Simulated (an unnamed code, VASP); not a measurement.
# InSe in VASP and in the unnamed code

```
CELL_PARAMETERS angstrom
4.04733 0.00000 0.00000
-2.02366 3.50509 0.00000
0.00000 0.00000 18.05206
ATOMIC_POSITIONS crystal
In 0.00000 0.00000 0.57739
In 0.00000 0.00000 0.42261
In 0.33333 0.66667 0.92261
In 0.33333 0.66667 0.07739
Se 0.66667 0.33333 0.85300
Se 0.66667 0.33333 0.14700
Se 0.33333 0.66667 0.64702
Se 0.33333 0.66667 0.35298
```

Alike in both runs: task single point; functional LDA; k mesh 6 × 6 × 1; occupations gaussian, width 0.1 eV; no spin polarisation.

|  | VASP | unnamed code |
| --- | --- | --- |
| version | VASP 6.6.1 | unnamed code |
| potentials or method | VASP PAW LDA potentials, release 64 (In_d, Se) | scalar-relativistic, plane waves, PAW |
| plane-wave cutoff (eV) | 500 | 420 |
| valence electrons in the cell | 76 | 116 |

|  | VASP | unnamed code | unnamed code less VASP |
| --- | --- | --- | --- |
| gap on the k mesh at the Fermi level (eV) | 0.51 | 0.50 | -0.012 |
| least direct gap on the mesh (eV) | 0.51 | 0.50 | -0.012 |
| pressure (GPa) | -2.2 | -2.3 | -0.10 |
| traceless stress, the component that is largest in VASP (GPa) | 0.14 | 0.14 | -0.005 |
| rms of the force components (eV/Å) | 0.054 | 0.064 | +0.0102 |

The unnamed code warns that its potentials were made for another functional, while VASP's fit it. LDA's correlation is that of Perdew and Zunger in VASP and of Perdew and Wang (1992) in the unnamed code. Atom by atom the forces differ by 0.013 eV/Å (rms over components). VASP's potentials hold 76 valence electrons a cell and the unnamed code's 116, so a difference there can come from the potentials and not from the codes.

How long it took:

|  | VASP | unnamed code |
| --- | --- | --- |
| wall time | not given | 3.3 s |
| run on | 1 core | 4 threads |
| processor | virtual AMD Turin | AMD EPYC 7R43 (Zen 3) |
| launch command | `mpirun -np 1 vasp_std > vasp.out` | `dft run input.yaml --threads 4 --pin off --max-ram 12288MiB --backend cpu --events-out ev --progress --plain --runs-dir out` |

Each run was timed once on a shared host, so it is rough. A time includes anything else that the run computed. The unnamed code was a development build.
